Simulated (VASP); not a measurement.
# Y3Nb (Pm-3m) in VASP: further runs

Runs on Y3Nb. Level: PBE. Tasks: single point, relaxation of cell and atoms.

Program: VASP 6.6.1. These are calculated values, not measurements. Logs are shortened: lines on timing, memory, paths and dates and some standing lists are left out, and cuts for length are marked.

## 1. The cell of the first run

Symmetry: Pm-3m, No. 221, cubic system. The conventional cell has a = 4.786 Å, b = 4.786 Å, c = 4.786 Å, α = 90.00°, β = 90.00°, γ = 90.00°. Y (site symmetry 4/mmm) has 8 Y at 3.38 Å and 4 Nb at 3.38 Å within 4.4 Å. Nb (site symmetry m-3m) has 12 Y at 3.38 Å within 4.4 Å.

## 2. Single point, PBE

The input, INCAR:

```
  ALGO = Fast
  EDIFF = 1E-6
  ENCUT = 520
  GGA = PE
  ISIF = 2
  ISMEAR = 0
  LASPH = T
  LCHARG = T
  LELF = T
  LREAL = F
  LVHAR = T
  LWAVE = F
  NBANDS = 31
  NELM = 80
  PREC = Accurate
  SIGMA = 0.1
```

The input, KPOINTS:

```
k-points
0
Gamma
  10 10 10
```

The input, POSCAR:

```
Y3Nb
1.0
    4.7864376351      0.0000000000      0.0000000000
    0.0000000000      4.7864376351      0.0000000000
    0.0000000000      0.0000000000      4.7864376351
Y Nb
3 1
Direct
    0.0000000000      0.5000000000      0.5000000000
    0.5000000000      0.0000000000      0.5000000000
    0.5000000000      0.5000000000      0.0000000000
    0.0000000000      0.0000000000      0.0000000000
```

Potentials or basis: VASP PAW PBE potentials, release 64 (Y_sv, Nb_sv).

Command:

```console
$ cat potpaw_PBE.64/Y_sv/POTCAR potpaw_PBE.64/Nb_sv/POTCAR > POTCAR
$ mpirun -np 1 vasp_std > vasp.out
```

OUTCAR:

```text
EDIFF = 1E-6
   ENCUT = 520
   GGA = PE
   ISIF = 2
   ISMEAR = 0
   LASPH = T
   LREAL = F
   NELM = 80
   PREC = Accurate

 ion  position               nearest neighbor table
   1  0.000  0.500  0.500-   2 3.38   3 3.38   4 3.38   3 3.38   4 3.38   2 3.38   4 3.38   4 3.38
                             2 3.38   3 3.38   3 3.38   2 3.38
   2  0.500  0.000  0.500-   1 3.38   3 3.38   4 3.38   3 3.38   4 3.38   1 3.38   3 3.38   3 3.38
                             1 3.38   4 3.38   4 3.38   1 3.38
   3  0.500  0.500  0.000-   1 3.38   2 3.38   4 3.38   1 3.38   2 3.38   2 3.38   4 3.38   2 3.38
                             1 3.38   4 3.38   1 3.38   4 3.38
   4  0.000  0.000  0.000-   1 3.38   2 3.38   3 3.38   1 3.38   2 3.38   1 3.38   3 3.38   1 3.38
                             2 3.38   3 3.38   2 3.38   3 3.38

  LATTYP: Found a simple cubic cell.
 ALAT       =     4.7864376351

  Lattice vectors:

 A1 = (   4.7864376351,   0.0000000000,   0.0000000000)
 A2 = (   0.0000000000,   4.7864376351,   0.0000000000)
 A3 = (   0.0000000000,   0.0000000000,   4.7864376351)

Analysis of symmetry for initial positions (statically):
=====================================================================
 Subroutine PRICEL returns:
 Original cell was already a primitive cell.

 Routine SETGRP: Setting up the symmetry group for a
 simple cubic supercell.

 Subroutine GETGRP returns: Found 48 space group operations
 (whereof 48 operations were pure point group operations)
 out of a pool of 48 trial point group operations.

The static configuration has the point symmetry O_h .

Analysis of symmetry for dynamics (positions and initial velocities):
=====================================================================
 Subroutine PRICEL returns:
 Original cell was already a primitive cell.

 Routine SETGRP: Setting up the symmetry group for a
 simple cubic supercell.

 Subroutine GETGRP returns: Found 48 space group operations
 (whereof 48 operations were pure point group operations)
 out of a pool of 48 trial point group operations.

The dynamic configuration has the point symmetry O_h .

 Subroutine INISYM returns: Found 48 space group operations
 (whereof 48 operations are pure point group operations),
 and found     1 'primitive' translations

----------------------------------------------------------------------------------------

[... 95 lines left out ...]
   NELM   =     80;   NELMIN=  2; NELMDL= -5     # of ELM steps
   EDIFF  = 0.1E-05   stopping-criterion for ELM
   LREAL  =      F    real-space projection
   EDIFFG = 0.1E-04   stopping-criterion for IOM
   NSW    =      0    number of steps for IOM
   IBRION =     -1    ionic relax: 0-MD 1-quasi-New 2-CG
   NFREE  =      0    steps in history (QN), initial steepest desc. (CG)
   ISIF   =      2    stress and relaxation
   ISYM   =      2    0-nonsym 1-usesym 2-fastsym
   POTIM  = 0.5000    time-step for ionic-motion
   TEBEG  =    0.0;   TEEND  =   0.0 temperature during run
   PSTRESS=    0.0 pullay stress
   NELECT =      46.0000    total number of electrons
   NUPDOWN=      -1.0000    fix difference up-down
   EMIN   =  10.00;   EMAX   =-10.00  energy-range for DOS
   EFERMI =   0.00;   METHOD = LEGACY
   ISMEAR =     0;   SIGMA  =   0.10  broadening in eV -4-tet -1-fermi 0-gaus
   EFERMI_NEDOS =   21; number of points for ismear=-14 and -15
   IALGO  =     68    algorithm
   IMIX   =      4    mixing-type and parameters
     AMIX     =   0.40;   BMIX     =  1.00
     AMIX_MAG =   1.60;   BMIX_MAG =  1.00
  volume/ion in A,a.u.               =      27.41       185.00
  Fermi-wavevector in a.u.,A,eV,Ry     =   1.225505  2.315868 20.434075  1.501862
  Thomas-Fermi vector in A             =   2.360540
   LORBIT       =      0    0 simple, 1 ext, 2 COOP (PROOUT), +10 PAW based schemes
   GGA     = PE    functional components
   LHFCALC =     F    Hartree Fock is set to
   AEXX    =    0.0000 exact exchange contribution
   IVDW    =     0    specifies the selected vdW correction
   LEPSILON=     F    determine dielectric tensor
   LRPA    =     F    only Hartree local field effects (RPA)
 non-spin polarized calculation
 RMM-DIIS sequential band-by-band and
 Gauss-broadening in eV      SIGMA  =   0.10
  energy-cutoff  :      520.00
  volume of cell :      109.66
 maximum number of plane-waves:      3016
 NGX is ok and might be reduce to    36

 number of electron      46.0000008 magnetization

 Free energy of the ion-electron system (eV)
  ---------------------------------------------------
  ext. energy  EPLUGINS =         0.00000000
  ---------------------------------------------------
  free energy    TOTEN  =       -28.33403056 eV

  energy without entropy =      -28.30504774  energy(sigma->0) =      -28.31953915

 E-fermi :   4.6313     XC(G=0): -10.2178

 val. band max:        4.6294991077   @ k =   0.4000   0.3000   0.3000
 cond. band min:       4.6389950363   @ k =   0.4000   0.2000   0.1000
 fundamental gap:      0.0094959287
 Fermi energy:         4.6313231719

 k-point     1 :       0.0000    0.0000    0.0000
  band No.  band energies     occupation
      1     -50.0907      2.00000
      2     -37.7567      2.00000
      3     -37.6243      2.00000
      4     -37.6243      2.00000
      5     -26.1289      2.00000
      6     -26.1289      2.00000
[... 805 lines left out ...]
     30       7.2283      0.00000
     31       7.8552      0.00000

 [... further k-points ...]

------------------------ aborting loop because EDIFF is reached ----------------------------------------

  FORCE on cell =-STRESS in cart. coord.  units (eV):
  Direction    XX          YY          ZZ          XY          YZ          ZX
  --------------------------------------------------------------------------------------
  -------------------------------------------------------------------------------------
  Total       -0.1157974     -0.1157974     -0.1157974     -0.0000000     -0.0000000     -0.0000000
  in kB       -1.6918901     -1.6918901     -1.6918901     -0.0000000     -0.0000000     -0.0000000
  external PRESSURE =      -1.6918901 kB  Pullay stress =       0.0000000 kB

 VOLUME and BASIS-vectors are now :
 -----------------------------------------------------------------------------
  energy-cutoff  :      520.00
  volume of cell :      109.66
      direct lattice vectors                 reciprocal lattice vectors
     4.786437635  0.000000000  0.000000000     0.208923646  0.000000000  0.000000000
     0.000000000  4.786437635  0.000000000     0.000000000  0.208923646  0.000000000
     0.000000000  0.000000000  4.786437635     0.000000000  0.000000000  0.208923646

 POSITION                                       TOTAL-FORCE (eV/Angst)
 -----------------------------------------------------------------------------------
      0.00000      2.39322      2.39322         0.000000      0.000000      0.000000
      2.39322      0.00000      2.39322         0.000000      0.000000      0.000000
      2.39322      2.39322      0.00000         0.000000      0.000000      0.000000
      0.00000      0.00000      0.00000         0.000000      0.000000      0.000000
 -----------------------------------------------------------------------------------
    total drift:                               -0.000000      0.000000      0.000000

  FREE ENERGIE OF THE ION-ELECTRON SYSTEM (eV)
  ---------------------------------------------------
  free  energy   TOTEN  =       -28.3340305586 eV

  energy  without entropy=      -28.3050477420  energy(sigma->0) =      -28.31953915
```

OSZICAR:

```text
N       E                     dE             d eps       ncg     rms          rms(c)
DAV:   1     0.317699321191E+03    0.31770E+03   -0.23314E+04  3472   0.145E+03
DAV:   2     0.187772063443E+01   -0.31582E+03   -0.30489E+03  4114   0.427E+02
DAV:   3    -0.272014803965E+02   -0.29079E+02   -0.27689E+02  5984   0.811E+01
DAV:   4    -0.291801511044E+02   -0.19787E+01   -0.19554E+01  5194   0.207E+01
[... 18 lines left out ...]
RMM:  23    -0.283340262123E+02   -0.26869E-05   -0.35986E-05  4329   0.172E-02    0.334E-02
RMM:  24    -0.283340289554E+02   -0.27431E-05   -0.24883E-05  4183   0.147E-02    0.377E-02
RMM:  25    -0.283340279790E+02    0.97642E-06   -0.19139E-05  4344   0.228E-02    0.157E-02
RMM:  26    -0.283340296386E+02   -0.16596E-05   -0.15001E-05  4125   0.175E-02    0.502E-03
RMM:  27    -0.283340305586E+02   -0.92001E-06   -0.79408E-06  3468   0.119E-02
   1 F= -.28334031E+02 E0= -.28319539E+02  d E =-.289828E-01
```

stdout:

```text
POSCAR found type information on POSCAR Y Nb
 POSCAR found :  2 types and       4 ions
 scaLAPACK will be used
 LDA part: xc-table for (Slater+PW92), standard interpolation
 POSCAR, INCAR and KPOINTS ok, starting setup
 FFT: planning ... GRIDC
 FFT: planning ... GRID_SOFT
 FFT: planning ... GRID
 WAVECAR not read
 entering main loop
WARNING in EDDRMM: call to ZHEGV failed, returncode =   6  3     14
WARNING in EDDRMM: call to ZHEGV failed, returncode =   8  4     16
WARNING in EDDRMM: call to ZHEGV failed, returncode =   6  3     11
WARNING in EDDRMM: call to ZHEGV failed, returncode =   6  3     25
WARNING in EDDRMM: call to ZHEGV failed, returncode =   6  3     25
```

Run time: 9.8 min. Hardware: 1 thread of Intel Xeon 8259CL, shared host; peak memory 0.34 GiB.

Results:

* Free energy: -28.3340 eV
* Pressure: -0.2 GPa
* Band gap on the k mesh: zero (bands 23 and 24 overlap by 1.23 eV)

Levels at points of the mesh, in eV from the Fermi level:
```csv
k point,band 20,band 21,band 22,band 23,band 24,band 25,band 26,band 27
"(0.00, 0.00, 0.00)",-2.19,-1.44,-1.44,-1.44,1.40,1.40,1.40,2.69
"(0.50, 0.00, 0.00)",-1.06,-0.62,-0.23,-0.23,0.06,0.24,0.24,0.78
"(0.50, 0.50, 0.00)",-1.51,-0.24,-0.24,-0.17,0.10,0.17,0.44,0.66
"(0.50, 0.50, 0.50)",-2.27,0.56,0.56,0.99,0.99,0.99,1.09,1.09
```

## 3. Relaxation of cell and atoms, PBE

This run uses another cell than the first one, of 27.34 Å³/atom.

The input, INCAR:

```
PREC = Accurate
ENCUT = 600
EDIFF = 1E-6
ISMEAR = 0
SIGMA = 0.1
LREAL = F
LASPH = T
NELM = 60
ALGO = Fast
ISIF = 3
LWAVE = F
LCHARG = F
GGA = PE
IBRION = 2
NSW = 100
EDIFFG = -0.01
```

The input, KPOINTS:

```
Automatic mesh
0
Gamma
  10 10 10
```

The input, POSCAR:

```
Y3Nb
1.0
    4.7819131011      0.0000000000      0.0000000000
    0.0000000000      4.7819131011      0.0000000000
    0.0000000000      0.0000000000      4.7819131011
Y Nb
3 1
Direct
    0.0000000000      0.5000000000      0.5000000000
    0.5000000000      0.0000000000      0.5000000000
    0.5000000000      0.5000000000      0.0000000000
    0.0000000000      0.0000000000      0.0000000000
```

Potentials or basis: VASP PAW PBE potentials, release 64 (Y_sv, Nb_sv).

Command:

```console
$ cat potpaw_PBE.64/Y_sv/POTCAR potpaw_PBE.64/Nb_sv/POTCAR > POTCAR
$ mpirun -np 1 vasp_std > vasp.out
```

Run time: 17 min. Hardware: 1 thread of Intel Xeon 8259CL, shared host; peak memory 0.4 GiB.

Results (log left out):

```yaml
Free_energy: -28.3342 eV
Pressure_after_relaxing: 0.0 GPa
Band_gap_on_the_k_mesh: zero (bands 23 and 24 overlap by 1.24 eV)
```

Final structure:
```xyz
4
Lattice="4.7819 0.0000 0.0000 0.0000 4.7819 0.0000 0.0000 0.0000 4.7819" Properties=species:S:1:pos:R:3 pbc="T T T"
Y     0.0000    2.3910    2.3910
Y     2.3910    0.0000    2.3910
Y     2.3910    2.3910    0.0000
Nb    0.0000    0.0000    0.0000
```

Levels at points of the mesh, in eV from the Fermi level:
| k point | band 19 | band 20 | band 21 | band 22 | band 23 | band 24 | band 25 | band 26 | band 27 |
| --- | --- | --- | --- | --- | --- | --- | --- | --- | --- |
| (0.00, 0.00, 0.00) | -2.20 | -2.20 | -1.45 | -1.45 | -1.45 | 1.40 | 1.40 | 1.40 | 2.70 |
| (0.50, 0.00, 0.00) | -1.21 | -1.07 | -0.62 | -0.23 | -0.23 | 0.06 | 0.24 | 0.25 | 1.01 |
| (0.50, 0.50, 0.00) | -1.51 | -1.51 | -0.24 | -0.24 | -0.18 | 0.10 | 0.17 | 0.63 | 0.67 |
| (0.50, 0.50, 0.50) | -2.27 | -2.27 | 0.56 | 0.69 | 1.00 | 1.00 | 1.03 | 1.13 | 1.18 |

Caveat: the relaxation stopped at its first step, so nothing moved.
